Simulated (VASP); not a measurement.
# ZrO2 (Fm-3m) in VASP: further runs, part 2 of 2

VASP 6.6.1.

## 3. Relaxation of cell and atoms, PBEsol, target pressure 20 GPa, at which the enthalpy is minimised

This run uses another cell than the first one, of 10.10 Å³/atom.

Contents of INCAR:

```
PREC = Accurate
ENCUT = 600
EDIFF = 1E-7
ISMEAR = 0
SIGMA = 0.02
LREAL = False
LASPH = True
NELM = 120
ALGO = Normal
ISIF = 3
LWAVE = False
LCHARG = False
GGA = PS
IBRION = 2
NSW = 70
EDIFFG = -0.008
PSTRESS = 200.0
GGA_COMPAT = False
NELMIN = 4
```

Contents of KPOINTS:

```
Automatic mesh
0
Gamma
  8 8 8
```

Contents of POSCAR:

```
ZrO2
1.0
    0.0000000000      2.4744350334      2.4744350334
    2.4744350334      0.0000000000      2.4744350334
    2.4744350334      2.4744350334      0.0000000000
Zr O
1 2
Direct
    0.0000000000      0.0000000000      0.0000000000
    0.2500000000      0.2500000000      0.2500000000
    0.7500000000      0.7500000000      0.7500000000
```

Potentials or basis: VASP PAW PBE potentials, release 64 (Zr_sv, O).

On the command line:

```bash
$ cat potpaw_PBE.64/Zr_sv/POTCAR potpaw_PBE.64/O/POTCAR > POTCAR
$ mpirun -np 1 vasp_std > vasp.out
```

Run time: 92 s. Hardware: 1 thread of AMD EPYC 7R13, shared host; peak memory 0.17 GiB.

It converged, with:

- Free energy: -29.7971 eV
- Relaxed volume: 10.12 Å³/atom
- Relaxed cell: a = 3.502 Å, b = 3.502 Å, c = 3.502 Å, α = 60.00°, β = 60.00°, γ = 60.00°
- Space group after relaxing (to 0.1 Å): Fm-3m (No. 225)
- Energy change on relaxing (the run minimises the enthalpy): -2.7 meV/atom
- Ionic steps: 3
- Pressure after relaxing: 20.0 GPa
- Band gap on the k mesh: 3.49 eV (least direct gap 4.00 eV)

Step by step:
```
step  energy change (eV)  largest force (eV/Å)  pressure (GPa)  volume (Å³)
   1              0.0000                0.0000           20.70        30.30
   2             -0.0239                0.0000           18.58        30.50
   3             -0.0080                0.0000           20.01        30.36
```

Final structure:
```
Zr O
1.0
     0.00000    2.47615    2.47615
     2.47615    0.00000    2.47615
     2.47615    2.47615    0.00000
Zr O
1 2
Direct
  0.00000 0.00000 0.00000
  0.25000 0.25000 0.25000
  0.75000 0.75000 0.75000
```

Levels at points of the mesh, in eV from the valence-band top:
| k point | band 9 | band 10 | band 11 | band 12 | band 13 | band 14 | band 15 | band 16 |
| --- | --- | --- | --- | --- | --- | --- | --- | --- |
| (0.00, 0.00, 0.00) | -5.78 | -0.57 | -0.57 | -0.57 | 3.49 | 3.49 | 6.98 | 10.43 |
| (0.50, 0.00, 0.00) | -2.72 | -2.58 | -1.72 | -1.72 | 4.26 | 4.26 | 6.87 | 9.05 |
| (0.50, 0.50, 0.00) | -3.30 | -1.65 | -1.65 | 0.00 | 4.00 | 5.14 | 6.60 | 8.02 |

Caveat: the cell is relaxed towards a set pressure, so the run minimises the enthalpy, not the energy; the PAW data sets were made with another functional, which shifts forces and pressure a little. A k mesh can miss the band edges.

## 4. Relaxation of cell and atoms, PBEsol, target pressure 10 GPa, at which the enthalpy is minimised

This run uses another cell than the first one, of 10.43 Å³/atom.

Contents of INCAR:

```
SYSTEM = ZrO2
PREC     = Accurate       ! precision mode
ENCUT    = 600            ! plane-wave cutoff, eV
EDIFF    = 1E-7           ! SCF threshold, eV
ISMEAR   = 0              ! smearing method
SIGMA    = 0.02           ! smearing width, eV
LREAL    = .FALSE.        ! projectors in reciprocal space
LASPH    = .TRUE.         ! aspherical terms in the spheres
NELM     = 120            ! most SCF steps
ALGO     = Normal         ! electronic algorithm
ISIF     = 3              ! what is computed and relaxed
LWAVE    = .FALSE.        ! write WAVECAR
LCHARG   = .FALSE.        ! write CHGCAR
GGA      = PS             ! functional
IBRION   = 2              ! ionic algorithm
NSW      = 70             ! ionic steps
EDIFFG   = -0.008         ! ionic threshold
PSTRESS  = 100.0        
GGA_COMPAT= .FALSE.      
NELMIN   = 4
```

Contents of KPOINTS:

```
Automatic mesh
0
G
  8 8 8
  0 0 0
```

Contents of POSCAR:

```
ZrO2
1.0
    0.0000000000      2.5012174648      2.5012174648
    2.5012174648      0.0000000000      2.5012174648
    2.5012174648      2.5012174648      0.0000000000
Zr O
1 2
Direct
    0.0000000000      0.0000000000      0.0000000000
    0.2500000000      0.2500000000      0.2500000000
    0.7500000000      0.7500000000      0.7500000000
```

On the command line:

```bash
$ cat potpaw_PBE.64/Zr_sv/POTCAR potpaw_PBE.64/O/POTCAR > POTCAR
$ mpirun -np 1 vasp_std > vasp.out
```

Run time: 90 s. Hardware: 1 thread of AMD EPYC 7R13, shared host; peak memory 0.17 GiB.

Results (log left out):

```yaml
Free_energy: -29.8908 eV
Relaxed_volume: 10.45 Å³/atom
Relaxed_cell: a = 3.539 Å, b = 3.539 Å, c = 3.539 Å, α = 60.00°, β = 60.00°, γ = 60.00°
Space_group_after_relaxing_to_0.1_Å: Fm-3m (No. 225)
Energy_change_on_relaxing_the_run_minimises_the_enthalpy: -0.9 meV/atom
Ionic_steps: 3
Pressure_after_relaxing: 10.0 GPa
Band_gap_on_the_k_mesh: 3.41 eV (least direct gap 3.88 eV)
```

Step by step:
```tsv
step	energy change (eV)	largest force (eV/Å)	pressure (GPa)	volume (Å³)
1	0.0000	0.0000	10.42	31.30
2	-0.0076	0.0000	9.26	31.42
3	-0.0028	0.0000	10.00	31.34
```

Final structure:
```
CELL_PARAMETERS angstrom
0.00000 2.50239 2.50239
2.50239 0.00000 2.50239
2.50239 2.50239 0.00000
ATOMIC_POSITIONS crystal
Zr 0.00000 0.00000 0.00000
O 0.25000 0.25000 0.25000
O 0.75000 0.75000 0.75000
```

Levels at points of the mesh, in eV from the valence-band top:
| k point | band 8 | band 9 | band 10 | band 11 | band 12 | band 13 | band 14 | band 15 | band 16 |
| --- | --- | --- | --- | --- | --- | --- | --- | --- | --- |
| (0.00, 0.00, 0.00) | -5.59 | -5.59 | -0.56 | -0.56 | -0.56 | 3.41 | 3.41 | 6.75 | 10.03 |
| (0.50, 0.00, 0.00) | -4.52 | -2.67 | -2.55 | -1.70 | -1.70 | 4.13 | 4.13 | 6.56 | 8.96 |
| (0.50, 0.50, 0.00) | -3.26 | -3.26 | -1.60 | -1.60 | 0.00 | 3.88 | 4.97 | 6.29 | 7.73 |

Caveat: the cell is relaxed towards a set pressure, so the run minimises the enthalpy, not the energy; the PAW data sets were made with another functional, which shifts forces and pressure a little.

## 5. Relaxation of cell and atoms, PBEsol, target pressure 2 GPa, at which the enthalpy is minimised

This run uses another cell than the first one, of 10.62 Å³/atom.

Contents of INCAR:

```
PREC = Accurate
ENCUT = 600
EDIFF = 1E-7
ISMEAR = 0
SIGMA = 0.02
LREAL = F
LASPH = T
NELM = 120
ALGO = Normal
ISIF = 3
LWAVE = F
LCHARG = F
GGA = PS
IBRION = 2
NSW = 70
EDIFFG = -0.008
PSTRESS = 20.0
GGA_COMPAT = F
NELMIN = 4
```

Contents of KPOINTS:

```
regular mesh
0
Gamma
  8 8 8
```

Contents of POSCAR:

```
ZrO2
1.0
    0.0000000000      2.5158318561      2.5158318561
    2.5158318561      0.0000000000      2.5158318561
    2.5158318561      2.5158318561      0.0000000000
Zr O
1 2
Direct
    0.0000000000      0.0000000000      0.0000000000
    0.2500000000      0.2500000000      0.2500000000
    0.7500000000      0.7500000000      0.7500000000
```

On the command line:

```bash
$ cat potpaw_PBE.64/Zr_sv/POTCAR potpaw_PBE.64/O/POTCAR > POTCAR
$ mpirun -np 1 vasp_std > vasp.out
```

Run time: 1.8 min. Hardware: 1 thread of AMD EPYC 7R13, shared host; peak memory 0.17 GiB.

It converged, with:

| Property | Result |
| --- | --- |
| Free energy | -29.9260 eV |
| Relaxed volume | 10.75 Å³/atom |
| Relaxed cell | a = 3.573 Å, b = 3.573 Å, c = 3.573 Å, α = 60.00°, β = 60.00°, γ = 60.00° |
| Space group after relaxing (to 0.1 Å) | Fm-3m (No. 225) |
| Energy change on relaxing (the run minimises the enthalpy) | -3.1 meV/atom |
| Ionic steps | 3 |
| Pressure after relaxing | 2.0 GPa |
| Band gap on the k mesh | 3.34 eV (least direct gap 3.78 eV) |

Step by step:
| step | energy change (eV) | largest force (eV/Å) | pressure (GPa) | volume (Å³) |
| --- | --- | --- | --- | --- |
| 1 | 0.0000 | 0.0000 | 5.39 | 31.85 |
| 2 | -0.0071 | 0.0000 | -2.97 | 32.89 |
| 3 | -0.0093 | 0.0000 | 1.99 | 32.25 |

Final structure:
```xyz
3
Lattice="0.0000 2.5265 2.5265 2.5265 0.0000 2.5265 2.5265 2.5265 0.0000" Properties=species:S:1:pos:R:3 pbc="T T T"
Zr    0.0000    0.0000    0.0000
O     1.2632    1.2632    1.2632
O     3.7897    3.7897    3.7897
```

Levels at points of the mesh, in eV from the valence-band top:
```csv
k point,band 9,band 10,band 11,band 12,band 13,band 14,band 15,band 16
"(0.00, 0.00, 0.00)",-5.41,-0.55,-0.55,-0.55,3.34,3.34,6.53,9.67
"(0.50, 0.00, 0.00)",-2.61,-2.53,-1.68,-1.68,4.02,4.02,6.29,8.71
"(0.50, 0.50, 0.00)",-3.22,-1.55,-1.55,0.00,3.78,4.82,6.03,7.48
```

Caveat: the cell is relaxed towards a set pressure, so the run minimises the enthalpy, not the energy; the PAW data sets were made with another functional, which shifts forces and pressure a little.

## 6. The runs side by side

```tsv
cell	gap on the mesh (eV)	pressure (GPa)
relaxed to 40 GPa from a = 3.435 Å, angles 60.0°, 3 atoms	3.62	40.0
relaxed to 20 GPa from a = 3.499 Å, angles 60.0°, 3 atoms	3.49	20.0
relaxed to 10 GPa from a = 3.537 Å, angles 60.0°, 3 atoms	3.41	10.0
relaxed to 2 GPa from a = 3.558 Å, angles 60.0°, 3 atoms	3.34	2.0
```

Alike in all rows: task relaxation of cell and atoms; level PBEsol; potentials or basis VASP PAW PBE potentials, release 64 (Zr_sv, O); no spin polarisation; k mesh 8 × 8 × 8; cutoff (eV) 600; smearing gaussian 0.02 eV.

Caveats: the cell is relaxed towards a set pressure, so the run minimises the enthalpy, not the energy; the PAW data sets were made with another functional, which shifts forces and pressure a little.

Absolute energies hang on the potentials; compare differences alone.
